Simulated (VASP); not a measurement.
# C (Fm-3m) in VASP: a series of runs

Runs on C. Level: PBE. Tasks: single point.

Everything below comes from runs of VASP 6.6.1. Logs are shortened: lines on timing, memory, paths and dates and some standing lists are left out, and cuts for length are marked.

## (1) The cell of the first run

It takes space group Fm-3m (No. 225, cubic). The conventional cell has a = 4.137 Å, b = 4.137 Å, c = 4.137 Å, α = 90.00°, β = 90.00°, γ = 90.00°. C (site symmetry m-3m) has 8 C at 1.79 Å within 2.4 Å. Within 2.4 Å of C (site symmetry -43m) lie 10 C at 1.79 to 2.07 Å.

The cell was generated, and may not be a known phase.

## (2) Single point, PBE

INCAR reads:

```
SYSTEM = C
PREC = Accurate ; ENCUT = 600
EDIFF = 1E-6 ; ISMEAR = 0
SIGMA = 0.1 ; LREAL = .False.
LASPH = .True. ; NELM = 120
ALGO = Normal ; ISIF = 2
LWAVE = .False. ; LCHARG = .False.
GGA = PE ; NBANDS = 13
GGA_COMPAT = .False.
```

KPOINTS reads:

```
regular mesh
0
Gamma
  8 8 8
  0 0 0
```

POSCAR reads:

```
C
1.0
    0.0000000000      2.0684949800      2.0684949800
    2.0684949800      0.0000000000      2.0684949800
    2.0684949800      2.0684949800      0.0000000000
C
3
Direct
    0.0000000000      0.0000000000      0.0000000000
    0.7500000000      0.7500000000      0.7500000000
    0.2500000000      0.2500000000      0.2500000000
```

Potentials or basis: VASP PAW PBE potentials, release 64 (C).

Run with:

```
$ cat potpaw_PBE.64/C/POTCAR > POTCAR
$ mpirun -np 1 vasp_std > vasp.out
```

OUTCAR:

```text
SYSTEM = C
   PREC = Accurate
   ENCUT = 600
   EDIFF = 1E-6
   ISMEAR = 0
   LREAL = .False.
   LASPH = .True.
   NELM = 120
   ISIF = 2
   GGA = PE

 ion  position               nearest neighbor table
   1  0.000  0.000  0.000-   2 1.79   2 1.79   2 1.79   3 1.79   3 1.79   3 1.79   3 1.79   2 1.79

   2  0.750  0.750  0.750-   1 1.79   1 1.79   1 1.79   1 1.79   3 2.07   3 2.07   3 2.07   3 2.07
                             3 2.07   3 2.07
   3  0.250  0.250  0.250-   1 1.79   1 1.79   1 1.79   1 1.79   2 2.07   2 2.07   2 2.07   2 2.07
                             2 2.07   2 2.07

  LATTYP: Found a face centered cubic cell.
 ALAT       =     4.1369899600

  Lattice vectors:

 A1 = (   0.0000000000,   2.0684949800,   2.0684949800)
 A2 = (   2.0684949800,   0.0000000000,   2.0684949800)
 A3 = (   2.0684949800,   2.0684949800,   0.0000000000)

Analysis of symmetry for initial positions (statically):
=====================================================================
 Subroutine PRICEL returns:
 Original cell was already a primitive cell.

 Routine SETGRP: Setting up the symmetry group for a
 face centered cubic supercell.

 Subroutine GETGRP returns: Found 48 space group operations
 (whereof 48 operations were pure point group operations)
 out of a pool of 48 trial point group operations.

The static configuration has the point symmetry O_h .

Analysis of symmetry for dynamics (positions and initial velocities):
=====================================================================
 Subroutine PRICEL returns:
 Original cell was already a primitive cell.

 Routine SETGRP: Setting up the symmetry group for a
 face centered cubic supercell.

 Subroutine GETGRP returns: Found 48 space group operations
 (whereof 48 operations were pure point group operations)
 out of a pool of 48 trial point group operations.

The dynamic configuration has the point symmetry O_h .

 Subroutine INISYM returns: Found 48 space group operations
 (whereof 48 operations are pure point group operations),
 and found     1 'primitive' translations

----------------------------------------------------------------------------------------

                                     Primitive cell

  volume of cell :      17.7008

  direct lattice vectors                    reciprocal lattice vectors
     0.000000000  2.068494980  2.068494980    -0.241721641  0.241721641  0.241721641
     2.068494980  0.000000000  2.068494980     0.241721641 -0.241721641  0.241721641
     2.068494980  2.068494980  0.000000000     0.241721641  0.241721641 -0.241721641

  length of vectors
     2.925293654  2.925293654  2.925293654     0.418674163  0.418674163  0.418674163

  position of ions in fractional coordinates (direct lattice)
     0.000000000  0.000000000  0.000000000
     0.750000000  0.750000000  0.750000000
     0.250000000  0.250000000  0.250000000

  ion indices of the primitive-cell ions
   primitive index   ion index
                 1           1
                 2           2
                 3           3

----------------------------------------------------------------------------------------

 KPOINTS: regular mesh

Automatic generation of k-mesh.
 Grid dimensions read from file:
 generate k-points for:    8    8    8

 Generating k-lattice:

  Cartesian coordinates                     Fractional coordinates (reciprocal lattice)
    -0.030215205  0.030215205  0.030215205     0.125000000  0.000000000  0.000000000
     0.030215205 -0.030215205  0.030215205     0.000000000  0.125000000  0.000000000
     0.030215205  0.030215205 -0.030215205     0.000000000  0.000000000  0.125000000

  Length of vectors
     0.052334270  0.052334270  0.052334270

  Shift w.r.t. Gamma in fractional coordinates (k-lattice)
     0.000000000  0.000000000  0.000000000

 Subroutine IBZKPT returns following result:
 ===========================================

 Found     29 irreducible k-points:

 Following reciprocal coordinates:
            Coordinates               Weight
  0.000000  0.000000  0.000000      1.000000
  0.125000  0.000000  0.000000      8.000000
  0.250000  0.000000  0.000000      8.000000
  0.375000  0.000000  0.000000      8.000000
  0.500000  0.000000  0.000000      4.000000
  0.125000  0.125000  0.000000      6.000000
[... 16 lines left out ...]
  0.500000  0.250000  0.125000     48.000000
 -0.375000  0.250000  0.125000     24.000000
 [... further k-points ...]
   k-points           NKPTS =     29   k-points in BZ     NKDIM =     29   number of bands    NBANDS=     13
   number of dos      NEDOS =    301   number of ions     NIONS =      3
   total plane-waves  NPLWV =  13824
   dimension x,y,z NGX =    24 NGY =   24 NGZ =   24
   dimension x,y,z NGXF=    48 NGYF=   48 NGZF=   48
   ions per type =               3
   NGX,Y,Z   is equivalent  to a cutoff of  13.64, 13.64, 13.64 a.u.
   NGXF,Y,Z  is equivalent  to a cutoff of  27.28, 27.28, 27.28 a.u.
 SYSTEM =  C
   PREC   = accura    normal or accurate (medium, high low for compatibility)
   ISTART =      0    job   : 0-new  1-cont  2-samecut
   ICHARG =      2    charge: 1-file 2-atom 10-const
   ISPIN  =      1    spin polarized calculation?
   LNONCOLLINEAR =      F non collinear calculations
   LSORBIT =      F    spin-orbit coupling
   LASPH  =      T    aspherical Exc in radial PAW
   ENCUT  =  600.0 eV  44.10 Ry    6.64 a.u.   5.84  5.84  5.84*2*pi/ulx,y,z
   NELM   =    120;   NELMIN=  2; NELMDL= -5     # of ELM steps
   EDIFF  = 0.1E-05   stopping-criterion for ELM
   LREAL  =      F    real-space projection
   EDIFFG = 0.1E-04   stopping-criterion for IOM
   NSW    =      0    number of steps for IOM
   IBRION =     -1    ionic relax: 0-MD 1-quasi-New 2-CG
   NFREE  =      0    steps in history (QN), initial steepest desc. (CG)
   ISIF   =      2    stress and relaxation
   ISYM   =      2    0-nonsym 1-usesym 2-fastsym
   POTIM  = 0.5000    time-step for ionic-motion
   TEBEG  =    0.0;   TEEND  =   0.0 temperature during run
   PSTRESS=    0.0 pullay stress
   NELECT =      12.0000    total number of electrons
   NUPDOWN=      -1.0000    fix difference up-down
   EMIN   =  10.00;   EMAX   =-10.00  energy-range for DOS
   EFERMI =   0.00;   METHOD = LEGACY
   ISMEAR =     0;   SIGMA  =   0.10  broadening in eV -4-tet -1-fermi 0-gaus
   EFERMI_NEDOS =   21; number of points for ismear=-14 and -15
   IALGO  =     38    algorithm
   IMIX   =      4    mixing-type and parameters
     AMIX     =   0.40;   BMIX     =  1.00
     AMIX_MAG =   1.60;   BMIX_MAG =  1.00
  volume/ion in A,a.u.               =       5.90        39.82
  Fermi-wavevector in a.u.,A,eV,Ry     =   1.438150  2.717709 28.140586  2.068275
  Thomas-Fermi vector in A             =   2.557149
   LORBIT       =      0    0 simple, 1 ext, 2 COOP (PROOUT), +10 PAW based schemes
   GGA     = PE    functional components
   LHFCALC =     F    Hartree Fock is set to
   AEXX    =    0.0000 exact exchange contribution
   IVDW    =     0    specifies the selected vdW correction
   LEPSILON=     F    determine dielectric tensor
   LRPA    =     F    only Hartree local field effects (RPA)
 non-spin polarized calculation
 Gauss-broadening in eV      SIGMA  =   0.10
  energy-cutoff  :      600.00
  volume of cell :       17.70
 maximum number of plane-waves:       609
   NGX = 11   NGY = 11   NGZ = 11

 number of electron      12.0000000 magnetization

 Free energy of the ion-electron system (eV)
  ---------------------------------------------------
  ext. energy  EPLUGINS =         0.00000000
  ---------------------------------------------------
  free energy    TOTEN  =       -15.81660856 eV

  energy without entropy =      -15.81259418  energy(sigma->0) =      -15.81460137

 E-fermi :  11.1674     XC(G=0): -13.4239

 val. band max:       11.1474450156   @ k =   0.2500   0.1250   0.0000
 cond. band min:      11.1912753753   @ k =   0.1250   0.0000   0.0000
 fundamental gap:      0.0438303596
 Fermi energy:        11.1673713221

 k-point     1 :       0.0000    0.0000    0.0000
  band No.  band energies     occupation
      1     -11.6616      2.00000
      2       7.2488      2.00000
      3       7.2488      2.00000
      4       7.2488      2.00000
      5       7.5481      2.00000
      6       7.5481      2.00000
      7       7.5481      2.00000
      8       9.5266      2.00000
      9      13.6117      0.00000
     10      16.6107      0.00000
     11      16.6107      0.00000
     12      16.6107      0.00000
     13      26.6111      0.00000

 k-point     2 :       0.1250    0.0000    0.0000
  band No.  band energies     occupation
      1     -11.3325      2.00000
      2       3.7992      2.00000
      3       6.0910      2.00000
      4       6.0910      2.00000
      5       8.3747      2.00000
      6       8.7078      2.00000
      7       8.7078      2.00000
      8      11.1913      0.73532
      9      14.4215      0.00000
     10      16.3774      0.00000
     11      16.3774      0.00000
     12      16.9365      0.00000
     13      27.9127      0.00000

 k-point     3 :       0.2500    0.0000    0.0000
  band No.  band energies     occupation
      1     -10.3538      2.00000
      2       0.0470      2.00000
      3       5.1321      2.00000
      4       5.1321      2.00000
      5       8.1234      2.00000
      6       9.3178      2.00000
      7       9.3178      2.00000
      8      12.4870      0.00000
      9      15.7276      0.00000
     10      16.7033      0.00000
     11      16.7033      0.00000
     12      18.7762      0.00000
     13      28.0409      0.00000

 k-point     4 :       0.3750    0.0000    0.0000
  band No.  band energies     occupation
      1      -8.7696      2.00000
      2      -3.2905      2.00000
      3       4.5795      2.00000
      4       4.5795      2.00000
      5       7.8960      2.00000
      6       9.1494      2.00000
      7       9.1494      2.00000
      8      12.7203      0.00000
      9      17.3048      0.00000
     10      18.0668      0.00000
     11      18.0668      0.00000
     12      20.3808      0.00000
     13      26.8088      0.00000

 k-point     5 :       0.5000    0.0000    0.0000
  band No.  band energies     occupation
      1      -7.2246      2.00000
      2      -5.4310      2.00000
      3       4.4046      2.00000
      4       4.4046      2.00000
      5       7.8148      2.00000
      6       8.9743      2.00000
      7       8.9743      2.00000
      8      12.6924      0.00000
      9      18.7381      0.00000
     10      18.9370      0.00000
     11      18.9370      0.00000
     12      19.9472      0.00000
     13      26.6982      0.00000
[... 257 lines left out ...]
 k-point    22 :       0.3750    0.2500    0.1250
  band No.  band energies     occupation
      1      -9.4881      2.00000
      2       0.5081      2.00000
      3       0.8235      2.00000
      4       3.8247      2.00000
      5       7.0615      2.00000
      6      10.6490      2.00000
      7      12.1727      0.00000
      8      12.8960      0.00000
      9      14.7394      0.00000
     10      17.3403      0.00000
     11      19.0003      0.00000
     12      19.8752      0.00000
     13      27.0513      0.00000

 k-point    23 :       0.5000    0.2500    0.1250
  band No.  band energies     occupation
      1      -7.9180      2.00000
      2      -2.5556      2.00000
      3       0.3840      2.00000
      4       2.6360      2.00000
      5       8.1585      2.00000
      6       9.8049      2.00000
      7      12.9351      0.00000
      8      14.0451      0.00000
      9      15.5087      0.00000
     10      18.1937      0.00000
     11      19.1999      0.00000
     12      20.6569      0.00000
     13      25.9275      0.00000

 k-point    24 :      -0.3750    0.2500    0.1250
  band No.  band energies     occupation
      1      -6.3836      2.00000
      2      -4.6528      2.00000
      3       0.3727      2.00000
      4       2.1010      2.00000
      5       8.9624      2.00000
      6       8.9778      2.00000
      7      13.1195      0.00000
      8      15.5958      0.00000
      9      15.9076      0.00000
     10      17.1978      0.00000
     11      19.7719      0.00000
     12      20.3424      0.00000
     13      26.0673      0.00000

 [... further k-points ...]

------------------------ aborting loop because EDIFF is reached ----------------------------------------

  FORCE on cell =-STRESS in cart. coord.  units (eV):
  Direction    XX          YY          ZZ          XY          YZ          ZX
  --------------------------------------------------------------------------------------
  -------------------------------------------------------------------------------------
  Total        3.6303249      3.6303249      3.6303249     -0.0000000      0.0000000     -0.0000000
  in kB      328.5962978    328.5962978    328.5962978     -0.0000000      0.0000000     -0.0000000
  external PRESSURE =     328.5962978 kB  Pullay stress =       0.0000000 kB

 VOLUME and BASIS-vectors are now :
 -----------------------------------------------------------------------------
  energy-cutoff  :      600.00
  volume of cell :       17.70
      direct lattice vectors                 reciprocal lattice vectors
     0.000000000  2.068494980  2.068494980    -0.241721641  0.241721641  0.241721641
     2.068494980  0.000000000  2.068494980     0.241721641 -0.241721641  0.241721641
     2.068494980  2.068494980  0.000000000     0.241721641  0.241721641 -0.241721641

 POSITION                                       TOTAL-FORCE (eV/Angst)
 -----------------------------------------------------------------------------------
      0.00000      0.00000      0.00000         0.000000      0.000000      0.000000
      3.10274      3.10274      3.10274         0.000000      0.000000     -0.000000
      1.03425      1.03425      1.03425        -0.000000     -0.000000     -0.000000
 -----------------------------------------------------------------------------------
    total drift:                                0.000000      0.000000      0.000000

  FREE ENERGIE OF THE ION-ELECTRON SYSTEM (eV)
  ---------------------------------------------------
  free  energy   TOTEN  =       -15.8166085575 eV

  energy  without entropy=      -15.8125941803  energy(sigma->0) =      -15.81460137
```

It took 9.2 s on 1 thread of Intel Xeon 8481C, shared host; peak memory 0.13 GiB.

What came out:

```
Free energy            : -15.8166 eV
Pressure               : 32.9 GPa
Band gap on the k mesh : zero (bands 6 and 7 overlap by 5.19 eV)
```

Levels at points of the mesh, in eV from the Fermi level:
```
           k point  band 3  band 4  band 5  band 6  band 7  band 8  band 9  band 10
(0.00, 0.00, 0.00)   -3.92   -3.92   -3.62   -3.62   -3.62   -1.64    2.44     5.44
(0.50, 0.00, 0.00)   -6.76   -6.76   -3.35   -2.19   -2.19    1.53    7.57     7.77
(0.50, 0.50, 0.00)  -10.32  -10.32   -8.17   -1.82    5.23    5.23    7.21     8.29
```

Caveat: the cell stands under pressure.

## (3) Single point, PBE, collinear spin

This run uses another cell than the first one, of 6.78 Å³/atom.

INCAR reads:

```
SYSTEM = C
PREC = Accurate
ENCUT = 600
EDIFF = 1E-6
ISMEAR = 0
SIGMA = 0.1
LREAL = .FALSE.
LASPH = .TRUE.
NELM = 200
ALGO = Normal
ISIF = 2
LWAVE = .FALSE.
LCHARG = .FALSE.
ISPIN = 2
MAGMOM = 1 1 1
LORBIT = 11
GGA = PE
NBANDS = 17
GGA_COMPAT = .FALSE.
```

KPOINTS reads:

```
regular mesh
0
G
  6 6 6
  0 0 0
```

POSCAR reads:

```
C
1.0
    0.0000000000      2.1661266749      2.1661266749
    2.1661266749      0.0000000000      2.1661266749
    2.1661266749      2.1661266749      0.0000000000
C
3
Direct
    0.0000000000      0.0000000000      0.0000000000
    0.7500000000      0.7500000000      0.7500000000
    0.2500000000      0.2500000000      0.2500000000
```

Potentials or basis: VASP PAW PBE potentials, release 64 (C).

Run with:

```
$ cat potpaw_PBE.64/C/POTCAR > POTCAR
$ mpirun -np 1 vasp_std > vasp.out
```

Wall time 13 s (1 thread of Intel Xeon 8481C, shared host); peak memory 0.14 GiB.

The run converged. Its results:

```
Free energy                                           : -15.9458 eV
Pressure                                              : 5.4 GPa
Band gap on the k mesh                                : zero (filled and empty bands overlap)
Net moment                                            : 0.00 μB per cell
Valence electrons inside the program's atomic spheres : C 2.14, 2.19 (each value once)
```

Levels at points of the mesh, in eV from the Fermi level:
Spin up:
| k point | band 4 | band 5 | band 6 | band 7 | band 8 | band 9 |
| --- | --- | --- | --- | --- | --- | --- |
| (0.00, 0.00, 0.00) | -3.15 | -2.94 | -2.94 | -2.94 | -2.66 | 0.98 |
| (0.50, 0.00, 0.00) | -5.72 | -3.87 | -1.56 | -1.56 | 1.04 | 6.39 |
| (0.50, 0.50, 0.00) | -8.86 | -7.95 | -1.40 | 4.76 | 4.76 | 6.41 |
Spin down:
```tsv
k point	band 3	band 4	band 5	band 6	band 7	band 8	band 9	band 10
(0.00, 0.00, 0.00)	-3.15	-3.15	-2.95	-2.95	-2.95	-2.66	0.98	5.18
(0.50, 0.00, 0.00)	-5.72	-5.72	-3.87	-1.56	-1.56	1.04	6.39	7.06
(0.50, 0.50, 0.00)	-8.86	-8.86	-7.95	-1.40	4.76	4.76	6.41	6.95
```

Caveat: the k points lie up to 0.42 Å⁻¹ apart, too coarse for converged energies and pressures of a metal.

The gap in the log of VASP goes by the Fermi energy; the results here count the filled bands.